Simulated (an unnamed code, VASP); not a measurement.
# Sr in VASP and in the unnamed code

```
CELL_PARAMETERS angstrom
-2.11619 2.11619 2.99230
2.11619 -2.11619 2.99230
2.11619 2.11619 -2.99230
ATOMIC_POSITIONS crystal
Sr 0.00000 0.00000 0.00000
```

Alike in both runs: task single point; functional PBE; k mesh 20 × 20 × 20; occupations gaussian, width 0.15 eV; no spin polarisation.

```csv
,VASP,unnamed code
version,VASP 6.6.1,unnamed code
potentials or method,"VASP PAW PBE potentials, release 64 (Sr_sv)","scalar-relativistic, plane waves, PAW"
plane-wave cutoff (eV),520,420
valence electrons in the cell,10,10
```

|  | VASP | unnamed code | unnamed code less VASP |
| --- | --- | --- | --- |
| gap on the k mesh at the Fermi level (eV) | none | none | - |
| pressure (GPa) | 0.3 | 0.3 | -0.01 |

A gap of «none» marks a metal or a gap that the smearing closes.
